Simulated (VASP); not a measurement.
# CrO2 (C2/m) in VASP: single point with LDA+U

Aim: the single point of CrO2 with LDA+U.

All numbers are computed with VASP 6.6.1; they aren't measurements. Logs are shortened: lines on timing, memory, paths and dates and some standing lists are left out, and cuts for length are marked.

**1. The cell of the first run**

It takes space group C2/m (No. 12, monoclinic). The conventional cell has a = 4.911 Å, b = 3.010 Å, c = 3.463 Å, α = 90.00°, β = 90.04°, γ = 90.00°. Cr (site symmetry 2/m) has 6 O at 1.83 to 2.03 Å within 2.4 Å. O (site symmetry m) has 3 Cr at 1.83 to 2.03 Å and 3 O at 2.18 to 2.36 Å within 2.4 Å.

**2. Single point, LDA+U, collinear spin, ferromagnetic start**

INCAR reads:

```
SYSTEM = CrO2
ALGO = Normal
EDIFF = 1E-6
ENCUT = 700
GGA_COMPAT = .FALSE.
ISIF = 2
ISMEAR = 0
ISPIN = 2
LASPH = .TRUE.
LCHARG = .FALSE.
LDAU = .TRUE.
LDAUJ = 0 0
LDAUL = 2 -1
LDAUPRINT = 1
LDAUTYPE = 2
LDAUU = 4 0
LMAXMIX = 4
LORBIT = 11
LREAL = .FALSE.
LWAVE = .FALSE.
MAGMOM = 2 0 0
NBANDS = 24
NELM = 200
PREC = Accurate
SIGMA = 0.05
```

KPOINTS reads:

```
k-points
0
G
  7 7 6
  0 0 0
```

POSCAR reads:

```
CrO2
1.0
    2.4554341700     -1.5052299900      0.0000000000
    2.4554341700      1.5052299900      0.0000000000
   -0.0024174100      0.0000000000      3.4626770800
Cr O
1 2
Direct
    0.0000000000      0.0000000000      0.0000000000
    0.6879000000      0.6879000000      0.2889000000
    0.3121000000      0.3121000000      0.7111000000
```

Potentials or basis: VASP PAW LDA potentials, release 64 (Cr_sv, O).

Launch:

```
$ cat potpaw_LDA.64/Cr_sv/POTCAR potpaw_LDA.64/O/POTCAR > POTCAR
$ mpirun -np 1 vasp_std > vasp.out
```

OUTCAR:

```text
SYSTEM = CrO2
   EDIFF = 1E-6
   ENCUT = 700
   ISIF = 2
   ISMEAR = 0
   ISPIN = 2
   LASPH = .TRUE.
   LORBIT = 11
   LREAL = .FALSE.
   NELM = 200
   PREC = Accurate

 ion  position               nearest neighbor table
   1  0.000  0.000  0.000-   2 1.83   3 1.83   2 2.03   2 2.03   3 2.03   3 2.03
   2  0.688  0.688  0.289-   1 1.83   1 2.03   1 2.03
   3  0.312  0.312  0.711-   1 1.83   1 2.03   1 2.03

  LATTYP: Found a base centered monoclinic cell.
 ALAT       =     4.9108683400
 B/A-ratio  =     0.6130198921
 C/A-ratio  =     0.7051050210
 COS(beta)  =    -0.0006981331

  Lattice vectors:

 A1 = (   2.4554341700,  -1.5052299900,   0.0000000000)
 A2 = (   2.4554341700,   1.5052299900,   0.0000000000)
 A3 = (  -0.0024174100,   0.0000000000,   3.4626770800)

Analysis of symmetry for initial positions (statically):
=====================================================================
 Subroutine PRICEL returns:
 Original cell was already a primitive cell.

 Routine SETGRP: Setting up the symmetry group for a
 base centered monoclinic supercell.

 Subroutine GETGRP returns: Found  4 space group operations
 (whereof  4 operations were pure point group operations)
 out of a pool of  4 trial point group operations.

The static configuration has the point symmetry C_2h.

Analysis of symmetry for dynamics (positions and initial velocities):
=====================================================================
 Subroutine PRICEL returns:
 Original cell was already a primitive cell.

 Routine SETGRP: Setting up the symmetry group for a
 base centered monoclinic supercell.

 Subroutine GETGRP returns: Found  4 space group operations
 (whereof  4 operations were pure point group operations)
 out of a pool of  4 trial point group operations.

The dynamic configuration has the point symmetry C_2h.

Analysis of structural, dynamic, and magnetic symmetry:
=====================================================================
 Subroutine PRICEL returns:
 Original cell was already a primitive cell.

 Routine SETGRP: Setting up the symmetry group for a
 base centered monoclinic supercell.

 Subroutine GETGRP returns: Found  4 space group operations
 (whereof  4 operations were pure point group operations)
 out of a pool of  4 trial point group operations.

The overall configuration has the point symmetry C_2h.

 Subroutine INISYM returns: Found  4 space group operations
 (whereof  4 operations are pure point group operations),
 and found     1 'primitive' translations

----------------------------------------------------------------------------------------

                                     Primitive cell

  volume of cell :      25.5961

  direct lattice vectors                    reciprocal lattice vectors
     2.455434170 -1.505229990  0.000000000     0.203629976 -0.332175152  0.000142161
     2.455434170  1.505229990  0.000000000     0.203629976  0.332175152  0.000142161
    -0.002417410  0.000000000  3.462677080     0.000000000  0.000000000  0.288793895

  length of vectors
     2.880082340  2.880082340  3.462677924     0.389622277  0.389622277  0.288793895

  position of ions in fractional coordinates (direct lattice)
     0.000000000  0.000000000  0.000000000
     0.687900000  0.687900000  0.288900000
     0.312100000  0.312100000  0.711100000

  ion indices of the primitive-cell ions
   primitive index   ion index
                 1           1
                 2           2
                 3           3

----------------------------------------------------------------------------------------

 KPOINTS: k-points

Automatic generation of k-mesh.
 Grid dimensions read from file:
 generate k-points for:    7    7    6

[... 63 lines left out ...]
   EDIFF  = 0.1E-05   stopping-criterion for ELM
   LREAL  =      F    real-space projection
   EDIFFG = 0.1E-04   stopping-criterion for IOM
   NSW    =      0    number of steps for IOM
   IBRION =     -1    ionic relax: 0-MD 1-quasi-New 2-CG
   NFREE  =      0    steps in history (QN), initial steepest desc. (CG)
   ISIF   =      2    stress and relaxation
   ISYM   =      2    0-nonsym 1-usesym 2-fastsym
   POTIM  = 0.5000    time-step for ionic-motion
   TEBEG  =    0.0;   TEEND  =   0.0 temperature during run
   PSTRESS=    0.0 pullay stress
   NELECT =      26.0000    total number of electrons
   NUPDOWN=      -1.0000    fix difference up-down
   EMIN   =  10.00;   EMAX   =-10.00  energy-range for DOS
   EFERMI =   0.00;   METHOD = LEGACY
   ISMEAR =     0;   SIGMA  =   0.05  broadening in eV -4-tet -1-fermi 0-gaus
   EFERMI_NEDOS =   21; number of points for ismear=-14 and -15
   IALGO  =     38    algorithm
   IMIX   =      4    mixing-type and parameters
     AMIX     =   0.40;   BMIX     =  1.00
     AMIX_MAG =   1.60;   BMIX_MAG =  1.00
  volume/ion in A,a.u.               =       8.53        57.58
  Fermi-wavevector in a.u.,A,eV,Ry     =   1.645666  3.109857 36.847501  2.708215
  Thomas-Fermi vector in A             =   2.735424
   LORBIT       =     11    0 simple, 1 ext, 2 COOP (PROOUT), +10 PAW based schemes
 LDA+U is selected, type is set to LDAUTYPE =  2
   angular momentum for each species LDAUL =     2   -1
   U (eV)           for each species LDAUU =   4.0  0.0
   J (eV)           for each species LDAUJ =   0.0  0.0
   GGA     = CA    functional components
   LHFCALC =     F    Hartree Fock is set to
   AEXX    =    0.0000 exact exchange contribution
   IVDW    =     0    specifies the selected vdW correction
   LEPSILON=     F    determine dielectric tensor
   LRPA    =     F    only Hartree local field effects (RPA)
 spin polarized calculation
 Gauss-broadening in eV      SIGMA  =   0.05
  energy-cutoff  :      700.00
  volume of cell :       25.60
 maximum number of plane-waves:      1092
 NGX is ok and might be reduce to    28

atom =   1  type =  1  l = 2

 onsite density matrix

spin component  1

  0.6369 -0.2767  0.0000  0.0000  0.0000
 -0.2767  0.5656  0.0000  0.0000  0.0000
  0.0000  0.0000  0.5277  0.1917  0.1752
  0.0000  0.0000  0.1917  0.4938  0.1594
  0.0000  0.0000  0.1752  0.1594  0.5496

spin component  2

  0.1246  0.0534  0.0000  0.0000  0.0000
  0.0534  0.1255  0.0000  0.0000  0.0000
  0.0000  0.0000  0.0720 -0.0146 -0.0217
  0.0000  0.0000 -0.0146  0.1789 -0.0910
  0.0000  0.0000 -0.0217 -0.0910  0.1349

 occupancies and eigenvectors

  o =  0.0412  v =  0.0000  0.0000  0.0000  0.0000  0.0000  0.0000  0.0000  0.6464  0.4670  0.6034      0.0000  0.0000  0.0000  0.0000  0.0000  0.0000  0.0000  0.0000  0.0000  0.0000
  o =  0.0717  v =  0.0000  0.0000  0.0000  0.0000  0.0000 -0.7098  0.7044  0.0000  0.0000  0.0000      0.0000  0.0000  0.0000  0.0000  0.0000  0.0000  0.0000  0.0000  0.0000  0.0000
  o =  0.0941  v =  0.0000  0.0000  0.0000  0.0000  0.0000  0.0000  0.0000  0.7629 -0.4073 -0.5021      0.0000  0.0000  0.0000  0.0000  0.0000  0.0000  0.0000  0.0000  0.0000  0.0000
  o =  0.1784  v =  0.0000  0.0000  0.0000  0.0000  0.0000  0.7044  0.7098  0.0000  0.0000  0.0000      0.0000  0.0000  0.0000  0.0000  0.0000  0.0000  0.0000  0.0000  0.0000  0.0000
  o =  0.2505  v =  0.0000  0.0000  0.0000  0.0000  0.0000  0.0000  0.0000 -0.0113 -0.7849  0.6195      0.0000  0.0000  0.0000  0.0000  0.0000  0.0000  0.0000  0.0000  0.0000  0.0000
  o =  0.3182  v =  0.0000  0.0000 -0.6791  0.7340  0.0085  0.0000  0.0000  0.0000  0.0000  0.0000      0.0000  0.0000  0.0000  0.0000  0.0000  0.0000  0.0000  0.0000  0.0000  0.0000
  o =  0.3223  v = -0.6603 -0.7510  0.0000  0.0000  0.0000  0.0000  0.0000  0.0000  0.0000  0.0000      0.0000  0.0000  0.0000  0.0000  0.0000  0.0000  0.0000  0.0000  0.0000  0.0000
  o =  0.3773  v =  0.0000  0.0000 -0.4270 -0.4044  0.8088  0.0000  0.0000  0.0000  0.0000  0.0000      0.0000  0.0000  0.0000  0.0000  0.0000  0.0000  0.0000  0.0000  0.0000  0.0000
  o =  0.8754  v =  0.0000  0.0000 -0.5971 -0.5456 -0.5880  0.0000  0.0000  0.0000  0.0000  0.0000      0.0000  0.0000  0.0000  0.0000  0.0000  0.0000  0.0000  0.0000  0.0000  0.0000
  o =  0.8802  v = -0.7510  0.6603  0.0000  0.0000  0.0000  0.0000  0.0000  0.0000  0.0000  0.0000      0.0000  0.0000  0.0000  0.0000  0.0000  0.0000  0.0000  0.0000  0.0000  0.0000

 number of electron      26.0000007 magnetization       2.0058775

 Free energy of the ion-electron system (eV)
  ---------------------------------------------------
  ext. energy  EPLUGINS =         0.00000000
  ---------------------------------------------------
  free energy    TOTEN  =       -22.88816478 eV

  energy without entropy =      -22.88730690  energy(sigma->0) =      -22.88773584

 E-fermi :   8.1320     XC(G=0): -13.3012

 val. band max:        8.0946878600   @ k =  -0.4286   0.0000   0.3333
 cond. band min:       8.1467313437   @ k =   0.4286  -0.0000   0.1667
 fundamental gap:      0.0520434838
 Fermi energy:         8.1320199917

 spin component 1

 k-point     1 :       0.0000    0.0000    0.0000
  band No.  band energies     occupation
      1     -64.6037      1.00000
      2     -36.4318      1.00000
      3     -36.3692      1.00000
      4     -36.0393      1.00000
      5     -11.8163      1.00000
      6      -7.6909      1.00000
[... 1289 lines left out ...]
     23      31.7876      0.00000
     24      32.4935      0.00000

 [... further k-points ...]
[... 5 lines left out ...]
  --------------------------------------------------------------------------------------
  -------------------------------------------------------------------------------------
  Total       -0.0039782     -0.6667137      3.4415039      0.0000000      0.0000000     -2.3212963
  in kB       -0.2490132    -41.7327345    215.4198396      0.0000000      0.0000000   -145.3008005
  external PRESSURE =      57.8126973 kB  Pullay stress =       0.0000000 kB

 VOLUME and BASIS-vectors are now :
 -----------------------------------------------------------------------------
  energy-cutoff  :      700.00
  volume of cell :       25.60
      direct lattice vectors                 reciprocal lattice vectors
     2.455434170 -1.505229990  0.000000000     0.203629976 -0.332175152  0.000142161
     2.455434170  1.505229990  0.000000000     0.203629976  0.332175152  0.000142161
    -0.002417410  0.000000000  3.462677080     0.000000000  0.000000000  0.288793895

 POSITION                                       TOTAL-FORCE (eV/Angst)
 -----------------------------------------------------------------------------------
      0.00000      0.00000      0.00000        -0.000000      0.000000      0.000000
      3.37749      0.00000      1.00037        -1.214697      0.000000     -3.420852
      1.53096      0.00000      2.46231         1.214697      0.000000      3.420852
 -----------------------------------------------------------------------------------
    total drift:                               -0.000000     -0.000000      0.000000

  FREE ENERGIE OF THE ION-ELECTRON SYSTEM (eV)
  ---------------------------------------------------
  free  energy   TOTEN  =       -22.8881647798 eV

  energy  without entropy=      -22.8873068996  energy(sigma->0) =      -22.88773584

 total charge

# of ion       s       p       d       tot
------------------------------------------
    1        2.153   6.045   3.385  11.582
    2        1.579   3.411   0.000   4.990
    3        1.579   3.411   0.000   4.990
--------------------------------------------------
tot          5.311  12.866   3.385  21.562

 magnetization (x)

# of ion       s       p       d       tot
------------------------------------------
    1        0.012   0.008   2.129   2.148
    2       -0.005  -0.144   0.000  -0.149
    3       -0.005  -0.144   0.000  -0.149
--------------------------------------------------
tot          0.002  -0.279   2.129   1.851
```

Run time: 6.9 min. Hardware: 1 thread of Intel Xeon Platinum 8259CL at 2.50GHz (Skylake/Cascade Lake), shared host; peak memory 0.23 GiB.

What came out:

- Free energy: -22.8882 eV
- Pressure: 5.8 GPa
- Largest force: 3.630 eV/Å
- Band gap on the k mesh: zero (filled and empty bands overlap)
- Net moment: 2.01 μB per cell
- Site moments: Cr +2.15; O -0.15 μB
- Valence electrons inside the program's atomic spheres: Cr 11.58; O 4.99

Forces in eV/Å, atoms in the order of the input:
```
Cr   0.000  0.000  0.000
O   -1.215  0.000 -3.421
O    1.215  0.000  3.421
```

Levels at points of the mesh, in eV from the Fermi level:
Spin up:
| k point | band 10 | band 11 | band 12 | band 13 | band 14 | band 15 | band 16 | band 17 | band 18 | band 19 |
| --- | --- | --- | --- | --- | --- | --- | --- | --- | --- | --- |
| (0.00, 0.00, 0.00) | -2.21 | -2.07 | -1.35 | -0.73 | 0.36 | 0.50 | 2.43 | 3.48 | 7.80 | 9.66 |
| (0.00, 0.00, 0.50) | -3.29 | -2.42 | -2.40 | -2.23 | -1.85 | 0.67 | 3.60 | 4.22 | 10.29 | 11.00 |
Spin down:
```
           k point  band 10  band 11  band 12  band 13  band 14  band 15
(0.00, 0.00, 0.00)    -1.51    -0.90     0.04     2.01     2.53     3.22
(0.00, 0.00, 0.50)    -3.45    -2.59    -2.01     2.02     2.25     3.14
```

Eigenvalues of the final occupation matrices:
| site | spin | trace | eigenvalues |
| --- | --- | --- | --- |
| site 1 d | 1 | 2.77 | 0.32 0.32 0.38 0.88 0.88 |
| site 1 d | 2 | 0.64 | 0.04 0.07 0.09 0.18 0.25 |

Caveat: the stress differs along the axes, from -4 to 22 GPa; a cell with one magnetic atom can't hold antiferromagnetic order, which such compounds often take; forces of over 1 eV/Å act on the atoms, so gaps and moduli don't describe the material at rest.

The gap in the log of VASP goes by the Fermi energy; the results here count the filled bands.